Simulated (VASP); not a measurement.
# Si11N16 (a cell with a defect) in VASP: single point with PBEsol

Aim: the single point of Si11N16 (a cell with a defect) with PBEsol.

All numbers are computed with VASP 6.6.1; they aren't measurements. Logs are shortened: lines on timing, memory, paths and dates and some standing lists are left out, and cuts for length are marked.

### Step 1. The cell of the first run

The cell holds a defect, 27 atoms: a = 7.663 Å, b = 7.663 Å, c = 5.852 Å, α = 90.00°, β = 90.00°, γ = 120.00°.

### Step 2. Single point, PBEsol

Input file INCAR:

```
SYSTEM = Si11N16
PREC     = Accurate       ! precision mode
ENCUT    = 520            ! plane-wave cutoff, eV
EDIFF    = 1E-6           ! SCF threshold, eV
ISMEAR   = -1             ! smearing method
SIGMA    = 0.01           ! smearing width, eV
LREAL    = .False.        ! projectors in reciprocal space
LASPH    = .True.         ! aspherical terms in the spheres
NELM     = 120            ! most SCF steps
ALGO     = Normal         ! electronic algorithm
ISIF     = 2              ! what is computed and relaxed
LWAVE    = .False.        ! write WAVECAR
LCHARG   = .True.         ! write CHGCAR
GGA      = PS             ! functional
LELF     = .True.         ! ELF
LVHAR    = .True.       
NBANDS   = 81             ! bands
NELECT   = 128.0        
GGA_COMPAT= .False.
```

Input file KPOINTS:

```
Automatic mesh
0
Gamma
  1 1 1
  0.25 0.25 0.25
```

Input file POSCAR:

```
Si11N16
1.0
    7.6633883300      0.0000000000      0.0000000000
   -3.8316941700      6.6366889800      0.0000000000
    0.0000000000      0.0000000000      5.8522780000
Si N
11 16
Direct
    0.1931941700      0.8186458000      0.3891752700
    0.4136767400      0.2354394200      0.1211510600
    0.8292076300      0.5926771300      0.1141465000
    0.2017705300      0.4152108900      0.3800278100
    0.5850887900      0.7731058700      0.3644620300
    0.7825366100      0.1765837300      0.1260495500
    0.2123502500      0.8269373000      0.8683692600
    0.6336708100      0.4679307400      0.5357487100
    0.1963604000      0.4149328100      0.8831283300
    0.5889162100      0.7626642900      0.8726072900
    0.7871389100      0.1782218000      0.6297450400
    0.3262027100      0.6751450600      0.3646238800
    0.6715475100      0.3240313300      0.1334698000
    0.9353891300      0.6470867200      0.3729009000
    0.2842820100      0.9732056600      0.1326476900
    0.6730030800      0.7067933400      0.1212007700
    0.3970763000      0.3563087900      0.3745285700
    0.0445364200      0.3229963200      0.1352518700
    0.7186955600      0.0322119700      0.3748303100
    0.3351387600      0.6782069400      0.8784385300
    0.6749825100      0.3063031900      0.6575401800
    0.9713703700      0.6552291700      0.8911235400
    0.2709376700      0.9544459800      0.6247188500
    0.6487652900      0.6941186100      0.6150193800
    0.3624065500      0.3387154400      0.8995384500
    0.0537630000      0.3216375100      0.6261723500
    0.7237320700      0.0270901700      0.8778687100
```

Potentials or basis: VASP PAW PBE potentials, release 64 (Si, N).

On the command line:

```console
$ cat potpaw_PBE.64/Si/POTCAR potpaw_PBE.64/N/POTCAR > POTCAR
$ mpirun -np 1 vasp_std > vasp.out
```

OUTCAR:

```text
SYSTEM = Si11N16
   PREC = Accurate
   ENCUT = 520
   EDIFF = 1E-6
   ISMEAR = -1
   LREAL = .False.
   LASPH = .True.
   NELM = 120
   ISIF = 2
   GGA = PS
   NELECT = 128.0

 ion  position               nearest neighbor table
   1  0.193  0.819  0.389-  23 1.65  14 1.74  15 1.82  12 1.84   7 2.81   3 2.92   7 3.05   4 3.13

   2  0.414  0.235  0.121-  25 1.67  13 1.74  15 1.74  17 1.79   9 2.98   8 2.98   3 2.99   4 3.01
                             6 3.08   7 3.09
   3  0.829  0.593  0.114-  22 1.61  14 1.67  13 1.80  16 1.80   8 2.80   1 2.92   7 2.94   2 2.99
                             6 3.03  10 3.08
   4  0.202  0.415  0.380-  12 1.73  26 1.75  17 1.77  18 1.78   5 2.85   9 2.91   9 2.94   2 3.01
                            11 3.12   1 3.13
   5  0.585  0.773  0.364-  19 1.72  12 1.74  24 1.75  16 1.76   8 2.74   4 2.85  10 2.88  10 2.98
                             6 3.02  11 3.10
   6  0.783  0.177  0.126-  13 1.72  18 1.74  19 1.74  27 1.76  11 2.90  11 2.95   5 3.02   3 3.03
                             2 3.08   9 3.10  10 3.12
   7  0.212  0.827  0.868-  22 1.65  23 1.66  20 1.81  15 1.83   1 2.81   3 2.94   1 3.05   2 3.09
                             9 3.10
   8  0.634  0.468  0.536-  21 1.59  24 1.74  17 1.83  14 2.23   5 2.74   3 2.80   2 2.98  11 3.04
                            10 3.14
   9  0.196  0.415  0.883-  25 1.65  20 1.75  26 1.78  18 1.79  10 2.85   4 2.91   4 2.94   2 2.98
[... 7 lines left out ...]
  14  0.935  0.647  0.373-   3 1.67   1 1.74   8 2.23
  15  0.284  0.973  0.133-   2 1.74   1 1.82   7 1.83
  16  0.673  0.707  0.121-  10 1.73   5 1.76   3 1.80
  17  0.397  0.356  0.375-   4 1.77   2 1.79   8 1.83
  18  0.045  0.323  0.135-   6 1.74   4 1.78   9 1.79
  19  0.719  0.032  0.375-   5 1.72   6 1.74  11 1.78
  20  0.335  0.678  0.878-  10 1.72   9 1.75   7 1.81
  21  0.675  0.306  0.658-   8 1.59  11 1.60
  22  0.971  0.655  0.891-   3 1.61   7 1.65
  23  0.271  0.954  0.625-   1 1.65   7 1.66
  24  0.649  0.694  0.615-  10 1.73   8 1.74   5 1.75
  25  0.362  0.339  0.900-   9 1.65   2 1.67
  26  0.054  0.322  0.626-   4 1.75  11 1.77   9 1.78
  27  0.724  0.027  0.878-  10 1.76   6 1.76  11 1.77

  LATTYP: Found a hexagonal cell.
 ALAT       =     7.6633883300
 C/A-ratio  =     0.7636671597

  Lattice vectors:

 A1 = (   7.6633883300,   0.0000000000,   0.0000000000)
 A2 = (  -3.8316941700,   6.6366889800,   0.0000000000)
 A3 = (   0.0000000000,   0.0000000000,   5.8522780000)

Analysis of symmetry for initial positions (statically):
=====================================================================
 Subroutine PRICEL returns:
 Original cell was already a primitive cell.

 Routine SETGRP: Setting up the symmetry group for a
 hexagonal supercell.

 Subroutine GETGRP returns: Found  1 space group operations
 (whereof  1 operations were pure point group operations)
[... 156 lines left out ...]
   TEBEG  =    0.0;   TEEND  =   0.0 temperature during run
   PSTRESS=    0.0 pullay stress
   NELECT =     128.0000    total number of electrons
   NUPDOWN=      -1.0000    fix difference up-down
   EMIN   =  10.00;   EMAX   =-10.00  energy-range for DOS
   EFERMI =   0.00;   METHOD = LEGACY
   ISMEAR =    -1;   SIGMA  =   0.01  broadening in eV -4-tet -1-fermi 0-gaus
   EFERMI_NEDOS =   21; number of points for ismear=-14 and -15
   IALGO  =     38    algorithm
   IMIX   =      4    mixing-type and parameters
     AMIX     =   0.40;   BMIX     =  1.00
     AMIX_MAG =   1.60;   BMIX_MAG =  1.00
  volume/ion in A,a.u.               =      11.02        74.39
  Fermi-wavevector in a.u.,A,eV,Ry     =   1.235698  2.335131 20.775416  1.526950
  Thomas-Fermi vector in A             =   2.370337
   LORBIT       =      0    0 simple, 1 ext, 2 COOP (PROOUT), +10 PAW based schemes
   GGA     = PS    functional components
   LHFCALC =     F    Hartree Fock is set to
   AEXX    =    0.0000 exact exchange contribution
   IVDW    =     0    specifies the selected vdW correction
   LEPSILON=     F    determine dielectric tensor
   LRPA    =     F    only Hartree local field effects (RPA)
 non-spin polarized calculation
  energy-cutoff  :      520.00
  volume of cell :      297.64
 maximum number of plane-waves:      8005
 NGX is ok and might be reduce to    60
   NGX = 29   NGY = 29   NGZ = 21

 number of electron     127.9999999 magnetization

 Free energy of the ion-electron system (eV)
  ---------------------------------------------------
  ext. energy  EPLUGINS =         0.00000000
  ---------------------------------------------------
  free energy    TOTEN  =      -197.07413803 eV

  energy without entropy =     -197.07413803  energy(sigma->0) =     -197.07413803

 E-fermi :   6.7059     XC(G=0): -10.8943

 val. band max:        6.4379087098   @ k =  -0.2500  -0.2500   0.2500
 cond. band min:       9.2227908045   @ k =   0.5000   0.2500   0.2500
 fundamental gap:      2.7848820947
 Fermi energy:         6.7059340302

 k-point     1 :       0.2500    0.2500    0.2500
  band No.  band energies     occupation
      1     -12.0977      2.00000
      2     -11.7437      2.00000
      3     -10.8680      2.00000
      4     -10.6145      2.00000
      5     -10.4343      2.00000
      6      -9.9895      2.00000
[... 463 lines left out ...]
     75      12.0268      0.00000
     76      12.1173      0.00000
 [bands above 76 left out]

------------------------ aborting loop because EDIFF is reached ----------------------------------------

  FORCE on cell =-STRESS in cart. coord.  units (eV):
  Direction    XX          YY          ZZ          XY          YZ          ZX
  --------------------------------------------------------------------------------------
  -------------------------------------------------------------------------------------
  Total       35.2599948     42.4194093     42.4885387     -2.1315409     -2.7995192      0.7037947
  in kB      189.7997253    228.3378732    228.7099873    -11.4737929    -15.0694287      3.7884306
  external PRESSURE =     215.6158620 kB  Pullay stress =       0.0000000 kB

 VOLUME and BASIS-vectors are now :
 -----------------------------------------------------------------------------
  energy-cutoff  :      520.00
  volume of cell :      297.64
      direct lattice vectors                 reciprocal lattice vectors
     7.663388330  0.000000000  0.000000000     0.130490582  0.075338772  0.000000000
    -3.831694170  6.636688980  0.000000000     0.000000000  0.150677545  0.000000000
     0.000000000  0.000000000  5.852278000     0.000000000  0.000000000  0.170873632

 POSITION                                       TOTAL-FORCE (eV/Angst)
 -----------------------------------------------------------------------------------
     -1.65628      5.43310      2.27756         0.021462     -0.163345     -0.022936
      2.26803      1.56254      0.70901         0.004358      0.113215      0.021495
      4.08358      3.93341      0.66802        -0.077323     -0.158000     -0.000743
     -0.04472      2.75563      2.22403        -0.042893      0.022916      0.041567
      1.52146      5.13086      2.13293         0.020408     -0.069258      0.017023
      5.32027      1.17193      0.73768         0.057487      0.083304      0.008904
[... 19 lines left out ...]
     -0.82041      2.13461      3.66453        -0.088958     -0.047192      0.051395
      5.44244      0.17979      5.13753        -0.034286      0.049657      0.044245
 -----------------------------------------------------------------------------------
    total drift:                               -0.000756     -0.000750      0.000189

  FREE ENERGIE OF THE ION-ELECTRON SYSTEM (eV)
  ---------------------------------------------------
  free  energy   TOTEN  =      -197.0741380280 eV

  energy  without entropy=     -197.0741380280  energy(sigma->0) =     -197.07413803
```

OSZICAR:

```text
N       E                     dE             d eps       ncg     rms          rms(c)
DAV:   1     0.670292486635E+03    0.67029E+03   -0.63869E+04   972   0.146E+03
DAV:   2    -0.176735557365E+03   -0.84703E+03   -0.81578E+03  1234   0.308E+02
DAV:   3    -0.232866841271E+03   -0.56131E+02   -0.55727E+02  1168   0.849E+01
DAV:   4    -0.234122780066E+03   -0.12559E+01   -0.12515E+01  1248   0.130E+01
DAV:   5    -0.234150351438E+03   -0.27571E-01   -0.27541E-01  1160   0.191E+00    0.414E+01
DAV:   6    -0.197754113376E+03    0.36396E+02   -0.14366E+02  1128   0.367E+01    0.185E+01
DAV:   7    -0.197479553473E+03    0.27456E+00   -0.88613E+00  1264   0.103E+01    0.920E+00
DAV:   8    -0.197138555771E+03    0.34100E+00   -0.10829E+00  1144   0.382E+00    0.361E+00
DAV:   9    -0.197068248756E+03    0.70307E-01   -0.17071E-01  1176   0.206E+00    0.752E-01
DAV:  10    -0.197073131056E+03   -0.48823E-02   -0.85656E-02  1200   0.101E+00    0.546E-01
DAV:  11    -0.197073002530E+03    0.12853E-03   -0.10736E-02  1160   0.450E-01    0.269E-01
DAV:  12    -0.197073958154E+03   -0.95562E-03   -0.30841E-03  1080   0.211E-01    0.649E-02
DAV:  13    -0.197074103144E+03   -0.14499E-03   -0.34075E-04  1184   0.759E-02    0.405E-02
DAV:  14    -0.197074119206E+03   -0.16062E-04   -0.10617E-04  1224   0.425E-02    0.183E-02
DAV:  15    -0.197074132608E+03   -0.13401E-04   -0.32225E-05  1112   0.211E-02    0.117E-02
DAV:  16    -0.197074137522E+03   -0.49142E-05   -0.52197E-06  1000   0.939E-03    0.671E-03
DAV:  17    -0.197074138028E+03   -0.50620E-06   -0.29027E-06   920   0.751E-03
   1 F= -.19707414E+03 E0= -.19707414E+03  d E =-.217221E-12
```

Wall time 5 min (1 thread of Intel Xeon 8481C, shared host); peak memory 0.47 GiB.

Results:

```
Free energy   : -197.0741 eV
Largest force : 0.208 eV/Å
```

Forces on the atoms (eV/Å):
```
Si   0.021 -0.163 -0.023
Si   0.004  0.113  0.021
Si  -0.077 -0.158 -0.001
Si  -0.043  0.023  0.042
Si   0.020 -0.069  0.017
Si   0.057  0.083  0.009
Si   0.034 -0.084  0.071
Si   0.040  0.057 -0.003
Si  -0.128  0.050 -0.060
Si   0.024 -0.063  0.025
Si   0.105  0.026 -0.058
N   -0.071  0.038  0.059
N    0.042  0.146 -0.037
N    0.048  0.104  0.113
N    0.052 -0.134 -0.016
N    0.007 -0.063  0.037
N    0.007  0.047 -0.106
N   -0.056 -0.018  0.009
N   -0.050  0.060  0.037
N   -0.082  0.005  0.088
N   -0.022  0.007 -0.041
N    0.028  0.020 -0.205
N    0.109  0.011 -0.009
N   -0.051 -0.019 -0.097
N    0.104 -0.020  0.032
N   -0.089 -0.047  0.051
N   -0.034  0.050  0.044
```

Caveat: the cell carries a net charge on a neutralising background, which shifts energy and pressure; the cell is charged against a uniform background, so pressure and absolute levels hang on convention; the PAW data sets were made with another functional, which shifts forces and pressure a little.
